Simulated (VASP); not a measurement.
# Ta2SN4 (P-4m2) in VASP: single point with PBE

Aim: the single point of Ta2SN4 with PBE.

All numbers are computed with VASP 6.6.1; they aren't measurements. Logs are shortened: lines on timing, memory, paths and dates and some standing lists are left out, and cuts for length are marked.

## 1. The cell of the first run

It takes space group P-4m2 (No. 115, tetragonal). The conventional cell has a = 2.958 Å, b = 2.958 Å, c = 9.411 Å, α = 90.00°, β = 90.00°, γ = 90.00°. Within 3.0 Å of Ta (site symmetry 2mm) lie 8 N at 2.18 Å and 4 Ta at 2.96 Å. S (site symmetry -4m2) has 4 N at 2.89 Å and 4 S at 2.96 Å and 4 Ta at 3.44 Å within 3.8 Å. N (site symmetry 2mm) has 4 Ta at 2.18 Å and 8 N at 2.67 to 2.96 Å and 2 S at 2.89 Å within 3.0 Å. N (site symmetry -4m2) has 8 N at 2.09 to 2.67 Å and 4 Ta at 2.18 Å within 2.8 Å. N (site symmetry -4m2) has 8 N at 2.09 to 2.67 Å and 4 Ta at 2.18 Å within 2.8 Å.

The cell was generated, and may not be a known phase.

## 2. Single point, PBE

Input file INCAR:

```
ALGO     = Normal         # electronic algorithm
EDIFF    = 1E-6           # SCF threshold, eV
ENCUT    = 600            # plane-wave cutoff, eV
GGA      = PE             # functional
GGA_COMPAT= F            
ISIF     = 2              # what is computed and relaxed
ISMEAR   = 0              # smearing method
LASPH    = T              # aspherical terms in the spheres
LCHARG   = T              # write CHGCAR
LELF     = T              # ELF
LREAL    = F              # projectors in reciprocal space
LVHAR    = T            
LWAVE    = F              # write WAVECAR
NBANDS   = 33             # bands
NELM     = 120            # most SCF steps
PREC     = Accurate       # precision mode
SIGMA    = 0.15           # smearing width, eV
```

Input file KPOINTS:

```
k-points
0
Gamma
  4 4 2
```

Input file POSCAR:

```
Ta2SN4
1.0
    2.9582900754      0.0000000000      0.0000000000
    0.0000000000      2.9582900754      0.0000000000
    0.0000000000      0.0000000000      9.4106614897
Ta S N
2 1 4
Direct
    0.5000000000      0.0000000000      0.8296515283
    0.0000000000      0.5000000000      0.1703484717
    0.5000000000      0.5000000000      0.5000000000
    0.5000000000      0.0000000000      0.2360286103
    0.0000000000      0.5000000000      0.7639713897
    0.5000000000      0.5000000000      0.0000000000
    0.0000000000      0.0000000000      0.0000000000
```

Potentials or basis: VASP PAW PBE potentials, release 64 (Ta_pv, S, N).

Started as:

```console
> cat potpaw_PBE.64/Ta_pv/POTCAR potpaw_PBE.64/S/POTCAR potpaw_PBE.64/N/POTCAR > POTCAR
> mpirun -np 1 vasp_std > vasp.out
```

OUTCAR:

```text
EDIFF = 1E-6
   ENCUT = 600
   GGA = PE
   ISIF = 2
   ISMEAR = 0
   LASPH = T
   LREAL = F
   NELM = 120
   PREC = Accurate

 ion  position               nearest neighbor table
   1  0.500  0.000  0.830-   6 2.18   7 2.18   6 2.18   7 2.18   5 2.18   5 2.18   5 2.18   5 2.18

   2  0.000  0.500  0.170-   6 2.18   7 2.18   7 2.18   6 2.18   4 2.18   4 2.18   4 2.18   4 2.18

   3  0.500  0.500  0.500-
   4  0.500  0.000  0.236-   2 2.18   2 2.18   2 2.18   2 2.18
   5  0.000  0.500  0.764-   1 2.18   1 2.18   1 2.18   1 2.18
   6  0.500  0.500  0.000-   1 2.18   2 2.18   1 2.18   2 2.18
   7  0.000  0.000  0.000-   1 2.18   2 2.18   2 2.18   1 2.18

  LATTYP: Found a simple tetragonal cell.
 ALAT       =     2.9582900754
 C/A-ratio  =     3.1811151881

  Lattice vectors:

 A1 = (   2.9582900754,   0.0000000000,   0.0000000000)
 A2 = (   0.0000000000,   2.9582900754,   0.0000000000)
 A3 = (   0.0000000000,   0.0000000000,   9.4106614897)

Analysis of symmetry for initial positions (statically):
=====================================================================
 Subroutine PRICEL returns:
 Original cell was already a primitive cell.

 Routine SETGRP: Setting up the symmetry group for a
 simple tetragonal supercell.

 Subroutine GETGRP returns: Found  8 space group operations
 (whereof  8 operations were pure point group operations)
 out of a pool of 16 trial point group operations.

The static configuration has the point symmetry D_2d.

Analysis of symmetry for dynamics (positions and initial velocities):
=====================================================================
 Subroutine PRICEL returns:
 Original cell was already a primitive cell.

 Routine SETGRP: Setting up the symmetry group for a
 simple tetragonal supercell.

 Subroutine GETGRP returns: Found  8 space group operations
 (whereof  8 operations were pure point group operations)
 out of a pool of 16 trial point group operations.

The dynamic configuration has the point symmetry D_2d.

 Subroutine INISYM returns: Found  8 space group operations
 (whereof  8 operations are pure point group operations),
 and found     1 'primitive' translations

----------------------------------------------------------------------------------------

                                     Primitive cell

  volume of cell :      82.3572

  direct lattice vectors                    reciprocal lattice vectors
     2.958290075  0.000000000  0.000000000     0.338033112  0.000000000  0.000000000
     0.000000000  2.958290075  0.000000000     0.000000000  0.338033112  0.000000000
     0.000000000  0.000000000  9.410661490     0.000000000  0.000000000  0.106262456

  length of vectors
     2.958290075  2.958290075  9.410661490     0.338033112  0.338033112  0.106262456

  position of ions in fractional coordinates (direct lattice)
     0.500000000  0.000000000  0.829651528
     0.000000000  0.500000000  0.170348472
     0.500000000  0.500000000  0.500000000
     0.500000000  0.000000000  0.236028610
     0.000000000  0.500000000  0.763971390
     0.500000000  0.500000000  0.000000000
     0.000000000  0.000000000  0.000000000

  ion indices of the primitive-cell ions
   primitive index   ion index
                 1           1
                 2           2
                 3           3
                 4           4
                 5           5
                 6           6
                 7           7

----------------------------------------------------------------------------------------

 KPOINTS: k-points

Automatic generation of k-mesh.
 Grid dimensions read from file:
 generate k-points for:    4    4    2

 Generating k-lattice:

  Cartesian coordinates                     Fractional coordinates (reciprocal lattice)
     0.084508278  0.000000000  0.000000000     0.250000000  0.000000000  0.000000000
     0.000000000  0.084508278  0.000000000     0.000000000  0.250000000  0.000000000
     0.000000000  0.000000000  0.053131228     0.000000000  0.000000000  0.500000000

  Length of vectors
     0.084508278  0.084508278  0.053131228

  Shift w.r.t. Gamma in fractional coordinates (k-lattice)
     0.000000000  0.000000000  0.000000000

 Subroutine IBZKPT returns following result:
 ===========================================

 Found     12 irreducible k-points:

 Following reciprocal coordinates:
            Coordinates               Weight
  0.000000  0.000000  0.000000      1.000000
  0.250000  0.000000  0.000000      4.000000
  0.500000  0.000000  0.000000      2.000000
  0.250000  0.250000  0.000000      4.000000
  0.500000  0.250000  0.000000      4.000000
  0.500000  0.500000  0.000000      1.000000
  0.000000  0.000000  0.500000      1.000000
  0.250000  0.000000  0.500000      4.000000
  0.500000  0.000000  0.500000      2.000000
  0.250000  0.250000  0.500000      4.000000
  0.500000  0.250000  0.500000      4.000000
  0.500000  0.500000  0.500000      1.000000
   k-points           NKPTS =     12   k-points in BZ     NKDIM =     12   number of bands    NBANDS=     33
   number of dos      NEDOS =    301   number of ions     NIONS =      7
   total plane-waves  NPLWV =  46080
   dimension x,y,z NGX =    24 NGY =   24 NGZ =   80
   dimension x,y,z NGXF=    48 NGYF=   48 NGZF=  160
   ions per type =               2   1   4
   NGX,Y,Z   is equivalent  to a cutoff of  13.49, 13.49, 14.13 a.u.
   NGXF,Y,Z  is equivalent  to a cutoff of  26.97, 26.97, 28.27 a.u.
 SYSTEM =  unknown system
   PREC   = accura    normal or accurate (medium, high low for compatibility)
   ISTART =      0    job   : 0-new  1-cont  2-samecut
   ICHARG =      2    charge: 1-file 2-atom 10-const
   ISPIN  =      1    spin polarized calculation?
   LNONCOLLINEAR =      F non collinear calculations
   LSORBIT =      F    spin-orbit coupling
   LASPH  =      T    aspherical Exc in radial PAW
   ENCUT  =  600.0 eV  44.10 Ry    6.64 a.u.   5.91  5.91 18.80*2*pi/ulx,y,z
   NELM   =    120;   NELMIN=  2; NELMDL= -5     # of ELM steps
   EDIFF  = 0.1E-05   stopping-criterion for ELM
   LREAL  =      F    real-space projection
   EDIFFG = 0.1E-04   stopping-criterion for IOM
   NSW    =      0    number of steps for IOM
   IBRION =     -1    ionic relax: 0-MD 1-quasi-New 2-CG
   NFREE  =      0    steps in history (QN), initial steepest desc. (CG)
   ISIF   =      2    stress and relaxation
   ISYM   =      2    0-nonsym 1-usesym 2-fastsym
   POTIM  = 0.5000    time-step for ionic-motion
   TEBEG  =    0.0;   TEEND  =   0.0 temperature during run
   PSTRESS=    0.0 pullay stress
   NELECT =      48.0000    total number of electrons
   NUPDOWN=      -1.0000    fix difference up-down
   EMIN   =  10.00;   EMAX   =-10.00  energy-range for DOS
   EFERMI =   0.00;   METHOD = LEGACY
   ISMEAR =     0;   SIGMA  =   0.15  broadening in eV -4-tet -1-fermi 0-gaus
   EFERMI_NEDOS =   21; number of points for ismear=-14 and -15
   IALGO  =     38    algorithm
   IMIX   =      4    mixing-type and parameters
     AMIX     =   0.40;   BMIX     =  1.00
     AMIX_MAG =   1.60;   BMIX_MAG =  1.00
  volume/ion in A,a.u.               =      11.77        79.40
  Fermi-wavevector in a.u.,A,eV,Ry     =   1.367481  2.584165 25.442959  1.870005
  Thomas-Fermi vector in A             =   2.493530
   LORBIT       =      0    0 simple, 1 ext, 2 COOP (PROOUT), +10 PAW based schemes
   GGA     = PE    functional components
   LHFCALC =     F    Hartree Fock is set to
   AEXX    =    0.0000 exact exchange contribution
   IVDW    =     0    specifies the selected vdW correction
   LEPSILON=     F    determine dielectric tensor
   LRPA    =     F    only Hartree local field effects (RPA)
 non-spin polarized calculation
 Gauss-broadening in eV      SIGMA  =   0.15
  energy-cutoff  :      600.00
  volume of cell :       82.36
 maximum number of plane-waves:      2784
 NGX is ok and might be reduce to    24

 number of electron      48.0000005 magnetization

 Free energy of the ion-electron system (eV)
  ---------------------------------------------------
  ext. energy  EPLUGINS =         0.00000000
  ---------------------------------------------------
  free energy    TOTEN  =       -60.89221010 eV

  energy without entropy =      -60.84424074  energy(sigma->0) =      -60.86822542

 E-fermi :   5.9717     XC(G=0): -11.8425

 val. band max:        5.9430872844   @ k =   0.2500   0.0000   0.5000
 cond. band min:       6.0195785002   @ k =   0.5000   0.5000   0.5000
 fundamental gap:      0.0764912158
 Fermi energy:         5.9716897535

 k-point     1 :       0.0000    0.0000    0.0000
  band No.  band energies     occupation
      1     -29.8841      2.00000
      2     -29.7480      2.00000
      3     -29.4362      2.00000
      4     -29.4362      2.00000
      5     -29.4177      2.00000
      6     -29.4177      2.00000
[... 25 lines left out ...]
     32       9.9502      0.00000
     33       9.9514      0.00000

 k-point     2 :       0.2500    0.0000    0.0000
  band No.  band energies     occupation
      1     -29.8341      2.00000
      2     -29.7941      2.00000
      3     -29.7621      2.00000
      4     -29.7150      2.00000
      5     -29.3977      2.00000
      6     -29.3823      2.00000
[... 25 lines left out ...]
     32      10.1025      0.00000
     33      10.7681      0.00000
[... 322 lines left out ...]
     32      11.0930      0.00000
     33      11.2900      0.00000

 k-point    12 :       0.5000    0.5000    0.5000
  band No.  band energies     occupation
      1     -30.0178      2.00000
      2     -30.0067      2.00000
      3     -29.9847      2.00000
      4     -29.9735      2.00000
      5     -29.6282      2.00000
      6     -29.6282      2.00000
[... 25 lines left out ...]
     32      11.9167      0.00000
     33      12.2132      0.00000

------------------------ aborting loop because EDIFF is reached ----------------------------------------

  FORCE on cell =-STRESS in cart. coord.  units (eV):
  Direction    XX          YY          ZZ          XY          YZ          ZX
  --------------------------------------------------------------------------------------
  -------------------------------------------------------------------------------------
  Total       -0.1310432     -0.1310432      0.5528381      0.0000000      0.0000000      0.0000000
  in kB       -2.5493144     -2.5493144     10.7549119      0.0000000      0.0000000      0.0000000
  external PRESSURE =       1.8854277 kB  Pullay stress =       0.0000000 kB

 VOLUME and BASIS-vectors are now :
 -----------------------------------------------------------------------------
  energy-cutoff  :      600.00
  volume of cell :       82.36
      direct lattice vectors                 reciprocal lattice vectors
     2.958290075  0.000000000  0.000000000     0.338033112  0.000000000  0.000000000
     0.000000000  2.958290075  0.000000000     0.000000000  0.338033112  0.000000000
     0.000000000  0.000000000  9.410661490     0.000000000  0.000000000  0.106262456

 POSITION                                       TOTAL-FORCE (eV/Angst)
 -----------------------------------------------------------------------------------
      1.47915      0.00000      7.80757         0.000000     -0.000000     -0.072948
      0.00000      1.47915      1.60309         0.000000     -0.000000      0.072948
      1.47915      1.47915      4.70533         0.000000     -0.000000      0.000000
      1.47915      0.00000      2.22119         0.000000     -0.000000      0.019182
      0.00000      1.47915      7.18948         0.000000      0.000000     -0.019182
      1.47915      1.47915      0.00000         0.000000      0.000000      0.000000
      0.00000      0.00000      0.00000         0.000000     -0.000000      0.000000
 -----------------------------------------------------------------------------------
    total drift:                                0.000000      0.000000      0.000000

  FREE ENERGIE OF THE ION-ELECTRON SYSTEM (eV)
  ---------------------------------------------------
  free  energy   TOTEN  =       -60.8922100992 eV

  energy  without entropy=      -60.8442407358  energy(sigma->0) =      -60.86822542
```

It took 32 s on 1 thread of Intel Xeon 8481C, shared host; peak memory 0.22 GiB.

Results:

| Item | Value |
| --- | --- |
| Free energy | -60.8922 eV |
| Pressure | 0.2 GPa |
| Largest force | 0.073 eV/Å |
| Band gap on the k mesh | zero (bands 24 and 25 overlap by 1.78 eV) |

Forces on the atoms (eV/Å):
```
Ta   0.000  0.000 -0.073
Ta   0.000  0.000  0.073
S    0.000  0.000  0.000
N    0.000  0.000  0.019
N    0.000  0.000 -0.019
N    0.000  0.000  0.000
N    0.000  0.000  0.000
```

Caveat: the k points lie up to 0.53 Å⁻¹ apart, too coarse for converged energies and pressures of a metal; spin-orbit coupling is left out, which moves the levels of the heavy elements.

The gap in the log of VASP goes by the Fermi energy; the results here count the filled bands.